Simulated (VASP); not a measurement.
# ZnSiP2 (I-42d) in VASP: further runs

ZnSiP2 is run at these levels: r2SCAN; tasks: single point.

Everything below comes from runs of VASP 6.6.1. Logs are shortened: lines on timing, memory, paths and dates and some standing lists are left out, and cuts for length are marked.

**1. The cell of the first run**

Symmetry: I-42d, No. 122, tetragonal system. The conventional cell has a = 5.377 Å, b = 5.377 Å, c = 10.468 Å, α = 90.00°, β = 90.00°, γ = 90.00°. Within 3.1 Å of Zn (site symmetry -4) lie 4 P at 2.36 Å. Within 3.0 Å of Si (site symmetry -4) lie 4 P at 2.26 Å. P (site symmetry 2) has 2 Si at 2.26 Å and 2 Zn at 2.36 Å within 3.0 Å.

**2. Single point, r2SCAN**

POSCAR

```
ZnSiP2
1.0
   -2.6886150929      2.6886150929      5.2338202184
    2.6886150929     -2.6886150929      5.2338202184
    2.6886150929      2.6886150929     -5.2338202184
Zn Si P
2 2 4
Direct
    0.0000000000      0.0000000000      0.0000000000
    0.7500000000      0.2500000000      0.5000000000
    0.5000000000      0.5000000000      0.0000000000
    0.2500000000      0.7500000000      0.5000000000
    0.3750000000      0.3918353839      0.5168353839
    0.8750000000      0.8581646161      0.4831646161
    0.6081646161      0.1250000000      0.9831646161
    0.1418353839      0.6250000000      0.0168353839
```

INCAR.step1

```
PREC = Accurate
ENCUT = 550
ISMEAR = 0
SIGMA = 0.02
LREAL = False
LASPH = True
NELM = 120
NBANDS = 36
GGA = PE
ALGO = Normal
EDIFF = 1E-5
LWAVE = True
LCHARG = False
GGA_COMPAT = False
```

INCAR.step2

```
PREC = Accurate
ENCUT = 550
EDIFF = 1E-6
ISMEAR = 0
SIGMA = 0.02
LREAL = False
LASPH = True
NELM = 120
ALGO = Normal
ISIF = 2
LWAVE = False
LCHARG = True
METAGGA = R2SCAN
LMIXTAU = True
LELF = True
LVHAR = True
NBANDS = 36
ISTART = 1
GGA_COMPAT = False
```

KPOINTS

```
regular mesh
0
Gamma
  8 8 8
```

Potentials or basis: VASP PAW PBE potentials, release 64 (Zn, Si, P).

Launch:

```sh
cat potpaw_PBE.64/Zn/POTCAR potpaw_PBE.64/Si/POTCAR potpaw_PBE.64/P/POTCAR > POTCAR
cp INCAR.step1 INCAR
mpirun -np 1 vasp_std > vasp.out
cp INCAR.step2 INCAR
mpirun -np 1 vasp_std > vasp.out
```

OUTCAR:

```text
PREC = Accurate
   ENCUT = 550
   EDIFF = 1E-6
   ISMEAR = 0
   LREAL = False
   LASPH = True
   NELM = 120
   ISIF = 2
   METAGGA = R2SCAN
   ISTART = 1

 ion  position               nearest neighbor table
   1  0.000  0.000  0.000-   5 2.36   7 2.36   8 2.36   6 2.36
   2  0.750  0.250  0.500-   8 2.36   5 2.36   6 2.36   7 2.36
   3  0.500  0.500  0.000-   5 2.26   6 2.26   7 2.26   8 2.26
   4  0.250  0.750  0.500-   6 2.26   7 2.26   8 2.26   5 2.26
   5  0.375  0.392  0.517-   3 2.26   4 2.26   2 2.36   1 2.36
   6  0.875  0.858  0.483-   3 2.26   4 2.26   1 2.36   2 2.36
   7  0.608  0.125  0.983-   3 2.26   4 2.26   2 2.36   1 2.36
   8  0.142  0.625  0.017-   4 2.26   3 2.26   1 2.36   2 2.36

  LATTYP: Found a body centered tetragonal cell.
 ALAT       =     5.3772301858
 C/A-ratio  =     1.9466602833

  Lattice vectors:

 A1 = (  -2.6886150929,   2.6886150929,   5.2338202184)
 A2 = (   2.6886150929,  -2.6886150929,   5.2338202184)
 A3 = (   2.6886150929,   2.6886150929,  -5.2338202184)

Analysis of symmetry for initial positions (statically):
=====================================================================
 Subroutine PRICEL returns:
 Original cell was already a primitive cell.

 Routine SETGRP: Setting up the symmetry group for a
 body centered tetragonal supercell.

 Subroutine GETGRP returns: Found  8 space group operations
 (whereof  4 operations were pure point group operations)
 out of a pool of 16 trial point group operations.

The static configuration has the point symmetry S_4 .
 The point group associated with its full space group is D_2d.

Analysis of symmetry for dynamics (positions and initial velocities):
=====================================================================
 Subroutine PRICEL returns:
 Original cell was already a primitive cell.

 Routine SETGRP: Setting up the symmetry group for a
 body centered tetragonal supercell.

 Subroutine GETGRP returns: Found  8 space group operations
 (whereof  4 operations were pure point group operations)
 out of a pool of 16 trial point group operations.

The dynamic configuration has the point symmetry S_4 .
 The point group associated with its full space group is D_2d.

 Subroutine INISYM returns: Found  8 space group operations
 (whereof  4 operations are pure point group operations),
 and found     1 'primitive' translations

----------------------------------------------------------------------------------------

                                     Primitive cell

  volume of cell :     151.3338

  direct lattice vectors                    reciprocal lattice vectors
    -2.688615093  2.688615093  5.233820218     0.000000000  0.185969350  0.095532513
     2.688615093 -2.688615093  5.233820218     0.185969350  0.000000000  0.095532513
     2.688615093  2.688615093 -5.233820218     0.185969350  0.185969350  0.000000000

  length of vectors
     6.469171223  6.469171223  6.469171223     0.209071902  0.209071902  0.263000376

  position of ions in fractional coordinates (direct lattice)
     0.000000000  0.000000000  0.000000000
     0.750000000  0.250000000  0.500000000
     0.500000000  0.500000000  0.000000000
     0.250000000  0.750000000  0.500000000
     0.375000000  0.391835384  0.516835384
     0.875000000  0.858164616  0.483164616
     0.608164616  0.125000000  0.983164616
     0.141835384  0.625000000  0.016835384

  ion indices of the primitive-cell ions
   primitive index   ion index
                 1           1
                 2           2
                 3           3
                 4           4
                 5           5
                 6           6
                 7           7
                 8           8

----------------------------------------------------------------------------------------

 KPOINTS: regular mesh

Automatic generation of k-mesh.
 Grid dimensions read from file:
 generate k-points for:    8    8    8

 Generating k-lattice:

  Cartesian coordinates                     Fractional coordinates (reciprocal lattice)
     0.000000000  0.023246169  0.011941564     0.125000000 -0.000000000  0.000000000
     0.023246169  0.000000000  0.011941564    -0.000000000  0.125000000  0.000000000
     0.023246169  0.023246169  0.000000000     0.000000000  0.000000000  0.125000000

  Length of vectors
     0.026133988  0.026133988  0.032875047

  Shift w.r.t. Gamma in fractional coordinates (k-lattice)
     0.000000000  0.000000000  0.000000000

 Subroutine IBZKPT returns following result:
 ===========================================

 Found     59 irreducible k-points:

 Following reciprocal coordinates:
            Coordinates               Weight
  0.000000  0.000000  0.000000      1.000000
  0.125000 -0.000000  0.000000      8.000000
  0.250000 -0.000000  0.000000      8.000000
  0.375000  0.000000  0.000000      8.000000
  0.500000 -0.000000  0.000000      4.000000
  0.125000  0.125000  0.000000      8.000000
[... 16 lines left out ...]
  0.250000  0.125000  0.125000     16.000000
  0.375000  0.125000  0.125000      8.000000
 [... further k-points ...]
   k-points           NKPTS =     59   k-points in BZ     NKDIM =     59   number of bands    NBANDS=     36
   number of dos      NEDOS =    301   number of ions     NIONS =      8
   total plane-waves  NPLWV = 125000
   dimension x,y,z NGX =    50 NGY =   50 NGZ =   50
   dimension x,y,z NGXF=   100 NGYF=  100 NGZF=  100
   ions per type =               2   2   4
   NGX,Y,Z   is equivalent  to a cutoff of  12.85, 12.85, 12.85 a.u.
   NGXF,Y,Z  is equivalent  to a cutoff of  25.70, 25.70, 25.70 a.u.
 SYSTEM =  unknown system
   PREC   = accura    normal or accurate (medium, high low for compatibility)
   ISTART =      1    job   : 0-new  1-cont  2-samecut
   ICHARG =      0    charge: 1-file 2-atom 10-const
   ISPIN  =      1    spin polarized calculation?
   LNONCOLLINEAR =      F non collinear calculations
   LSORBIT =      F    spin-orbit coupling
   LASPH  =      T    aspherical Exc in radial PAW
   ENCUT  =  550.0 eV  40.42 Ry    6.36 a.u.  12.37 12.37 12.37*2*pi/ulx,y,z
   NELM   =    120;   NELMIN=  2; NELMDL=  0     # of ELM steps
   EDIFF  = 0.1E-05   stopping-criterion for ELM
   LREAL  =      F    real-space projection
   EDIFFG = 0.1E-04   stopping-criterion for IOM
   NSW    =      0    number of steps for IOM
   IBRION =     -1    ionic relax: 0-MD 1-quasi-New 2-CG
   NFREE  =      0    steps in history (QN), initial steepest desc. (CG)
   ISIF   =      2    stress and relaxation
   ISYM   =      2    0-nonsym 1-usesym 2-fastsym
   POTIM  = 0.5000    time-step for ionic-motion
   TEBEG  =    0.0;   TEEND  =   0.0 temperature during run
   PSTRESS=    0.0 pullay stress
   NELECT =      52.0000    total number of electrons
   NUPDOWN=      -1.0000    fix difference up-down
   EMIN   =  10.00;   EMAX   =-10.00  energy-range for DOS
   EFERMI =   0.00;   METHOD = LEGACY
   ISMEAR =     0;   SIGMA  =   0.02  broadening in eV -4-tet -1-fermi 0-gaus
   EFERMI_NEDOS =   21; number of points for ismear=-14 and -15
   IALGO  =     38    algorithm
   IMIX   =      4    mixing-type and parameters
     AMIX     =   0.40;   BMIX     =  1.00
     AMIX_MAG =   1.60;   BMIX_MAG =  1.00
  volume/ion in A,a.u.               =      18.92       127.66
  Fermi-wavevector in a.u.,A,eV,Ry     =   1.146649  2.166853 17.889001  1.314805
  Thomas-Fermi vector in A             =   2.283333
   LORBIT       =      0    0 simple, 1 ext, 2 COOP (PROOUT), +10 PAW based schemes
   METAGGA = R2SCAN    functional components
   LHFCALC =     F    Hartree Fock is set to
   AEXX    =    0.0000 exact exchange contribution
   IVDW    =     0    specifies the selected vdW correction
   LEPSILON=     F    determine dielectric tensor
   LRPA    =     F    only Hartree local field effects (RPA)
 non-spin polarized calculation
 Gauss-broadening in eV      SIGMA  =   0.02
  energy-cutoff  :      550.00
  volume of cell :      151.33
 maximum number of plane-waves:      4453
 NGX is ok and might be reduce to    50

 number of electron      51.9999997 magnetization

 Free energy of the ion-electron system (eV)
  ---------------------------------------------------
  ext. energy  EPLUGINS =         0.00000000
  ---------------------------------------------------
  free energy    TOTEN  =       -74.50030430 eV

  energy without entropy =      -74.50030430  energy(sigma->0) =      -74.50030430

 E-fermi :   4.5702     XC(G=0): -10.3615

 val. band max:        4.4694681173   @ k =   0.0000   0.0000   0.0000
 cond. band min:       6.0373685127   @ k =   0.0000   0.0000   0.0000
 fundamental gap:      1.5679003954
 Fermi energy:         4.5702463071

 k-point     1 :       0.0000    0.0000    0.0000
  band No.  band energies     occupation
      1      -9.1601      2.00000
      2      -6.0905      2.00000
      3      -6.0818      2.00000
      4      -6.0818      2.00000
      5      -4.4545      2.00000
      6      -2.5194      2.00000
[... 28 lines left out ...]
     35      10.1834      0.00000
     36      10.5752      0.00000

 k-point     2 :       0.1250   -0.0000    0.0000
  band No.  band energies     occupation
      1      -9.0861      2.00000
      2      -6.2774      2.00000
      3      -6.1469      2.00000
      4      -6.1106      2.00000
      5      -4.2736      2.00000
      6      -2.5468      2.00000
[... 28 lines left out ...]
     35      10.0792      0.00000
     36      10.6148      0.00000
[... 817 lines left out ...]
     35      10.4471      0.00000
     36      10.7317      0.00000

 k-point    24 :       0.3750    0.1250    0.1250
  band No.  band energies     occupation
      1      -8.1651      2.00000
      2      -7.4500      2.00000
      3      -6.6045      2.00000
      4      -6.3759      2.00000
      5      -3.3666      2.00000
      6      -2.9022      2.00000
[... 28 lines left out ...]
     35      10.0703      0.00000
     36      10.5915      0.00000

 [... further k-points ...]

------------------------ aborting loop because EDIFF is reached ----------------------------------------

  FORCE on cell =-STRESS in cart. coord.  units (eV):
  Direction    XX          YY          ZZ          XY          YZ          ZX
  --------------------------------------------------------------------------------------
  -------------------------------------------------------------------------------------
  Total       -0.2255314     -0.2255314     -0.2263799      0.0000000     -0.0000000      0.0000000
  in kB       -2.3877097     -2.3877097     -2.3966930      0.0000000     -0.0000000      0.0000000
  external PRESSURE =      -2.3907042 kB  Pullay stress =       0.0000000 kB

 VOLUME and BASIS-vectors are now :
 -----------------------------------------------------------------------------
  energy-cutoff  :      550.00
  volume of cell :      151.33
      direct lattice vectors                 reciprocal lattice vectors
    -2.688615093  2.688615093  5.233820218     0.000000000  0.185969350  0.095532513
     2.688615093 -2.688615093  5.233820218     0.185969350  0.000000000  0.095532513
     2.688615093  2.688615093 -5.233820218     0.185969350  0.185969350  0.000000000

 POSITION                                       TOTAL-FORCE (eV/Angst)
 -----------------------------------------------------------------------------------
      0.00000      0.00000      0.00000         0.000000      0.000000      0.000000
      0.00000      2.68862      2.61691         0.000000      0.000000     -0.000000
      0.00000      0.00000      5.23382        -0.000000      0.000000     -0.000000
      2.68862      0.00000      2.61691        -0.000000      0.000000      0.000000
      1.43484      1.34431      1.30846         0.038538      0.000000      0.000000
      1.25378      1.34431      6.54228        -0.038538      0.000000      0.000000
      1.34431      3.94239     -1.30846        -0.000000     -0.038538      0.000000
      1.34431     -1.25378      3.92537         0.000000      0.038538      0.000000
 -----------------------------------------------------------------------------------
    total drift:                                0.000004      0.000004      0.000004

  FREE ENERGIE OF THE ION-ELECTRON SYSTEM (eV)
  ---------------------------------------------------
  free  energy   TOTEN  =       -74.5003042990 eV

  energy  without entropy=      -74.5003042990  energy(sigma->0) =      -74.50030430
```

It took 49 min on 1 thread of Oxide Virtual Turin-like, shared host; peak memory 0.54 GiB.

Results:

```yaml
Free_energy: -74.5003 eV
Pressure: -0.2 GPa
Largest_force: 0.039 eV/Å
Band_gap_on_the_k_mesh: 1.57 eV
```

Forces on the atoms (eV/Å):
```
Zn   0.000  0.000  0.000
Zn   0.000  0.000  0.000
Si   0.000  0.000  0.000
Si   0.000  0.000  0.000
P    0.039  0.000  0.000
P   -0.039  0.000  0.000
P    0.000 -0.039  0.000
P    0.000  0.039  0.000
```

Caveat: the PAW data sets were made with another functional, which shifts forces and pressure a little. A k mesh can miss the band edges.

**3. Single point, r2SCAN (17.78 Å³/atom)**

This run uses another cell than the first one, of 17.78 Å³/atom.

POSCAR

```
ZnSiP2
1.0
   -2.6328789697      2.6328789697      5.1302925087
    2.6328789697     -2.6328789697      5.1302925087
    2.6328789697      2.6328789697     -5.1302925087
Zn Si P
2 2 4
Direct
    0.0000000000      0.0000000000      0.0000000000
    0.7500000000      0.2500000000      0.5000000000
    0.5000000000      0.5000000000      0.0000000000
    0.2500000000      0.7500000000      0.5000000000
    0.3750000000      0.3897754835      0.5147754835
    0.8750000000      0.8602245165      0.4852245165
    0.6102245165      0.1250000000      0.9852245165
    0.1397754835      0.6250000000      0.0147754835
```

INCAR.step1

```
SYSTEM = ZnSiP2
PREC     = Accurate       ! precision mode
ENCUT    = 550            ! plane-wave cutoff, eV
ISMEAR   = 0              ! smearing method
SIGMA    = 0.02           ! smearing width, eV
LREAL    = .FALSE.        ! projectors in reciprocal space
LASPH    = .TRUE.         ! aspherical terms in the spheres
NELM     = 120            ! most SCF steps
NBANDS   = 36             ! bands
GGA      = PE             ! functional
ALGO     = Normal         ! electronic algorithm
EDIFF    = 1E-5           ! SCF threshold, eV
LWAVE    = .TRUE.         ! write WAVECAR
LCHARG   = .FALSE.        ! write CHGCAR
GGA_COMPAT= .FALSE.
```

INCAR.step2

```
SYSTEM = ZnSiP2
PREC     = Accurate       ! precision mode
ENCUT    = 550            ! plane-wave cutoff, eV
EDIFF    = 1E-6           ! SCF threshold, eV
ISMEAR   = 0              ! smearing method
SIGMA    = 0.02           ! smearing width, eV
LREAL    = .FALSE.        ! projectors in reciprocal space
LASPH    = .TRUE.         ! aspherical terms in the spheres
NELM     = 120            ! most SCF steps
ALGO     = Normal         ! electronic algorithm
ISIF     = 2              ! what is computed and relaxed
LWAVE    = .FALSE.        ! write WAVECAR
LCHARG   = .FALSE.        ! write CHGCAR
METAGGA  = R2SCAN         ! meta-GGA
LMIXTAU  = .TRUE.       
NBANDS   = 36             ! bands
ISTART   = 1            
GGA_COMPAT= .FALSE.
```

KPOINTS

```
Automatic mesh
0
G
  8 8 8
  0 0 0
```

Potentials or basis: VASP PAW PBE potentials, release 64 (Zn, Si, P).

Launch:

```sh
cat potpaw_PBE.64/Zn/POTCAR potpaw_PBE.64/Si/POTCAR potpaw_PBE.64/P/POTCAR > POTCAR
cp INCAR.step1 INCAR
mpirun -np 1 vasp_std > vasp.out
cp INCAR.step2 INCAR
mpirun -np 1 vasp_std > vasp.out
```

Wall time 36 min (1 thread of Oxide Virtual Turin-like, shared host); peak memory 0.52 GiB.

Results (log left out):

```
Free energy            : -74.3347 eV
Pressure               : 6.4 GPa
Largest force          : 0.045 eV/Å
Band gap on the k mesh : 1.42 eV
```

Forces in eV/Å, atoms in the order of the input:
```
Zn   0.000  0.000  0.000
Zn   0.000  0.000  0.000
Si   0.000  0.000  0.000
Si   0.000  0.000  0.000
P    0.045  0.000  0.000
P   -0.045  0.000  0.000
P    0.000 -0.045  0.000
P    0.000  0.045  0.000
```

Levels at points of the mesh, in eV from the valence-band top:
```csv
k point,band 23,band 24,band 25,band 26,band 27,band 28,band 29,band 30
"(0.00, 0.00, 0.00)",-2.67,-0.13,-0.13,0.00,1.42,2.11,3.66,3.66
"(0.50, 0.00, 0.00)",-2.37,-1.97,-1.64,-0.91,3.08,3.20,3.46,4.57
"(0.50, 0.50, 0.00)",-1.16,-1.16,-0.64,-0.64,2.57,2.57,3.55,3.55
"(0.50, 0.50, 0.50)",-2.08,-2.08,-1.31,-1.31,1.66,1.66,1.91,1.91
```

Caveat: the cell stands under pressure; the PAW data sets were made with another functional, which shifts forces and pressure a little. A k mesh can miss the band edges.
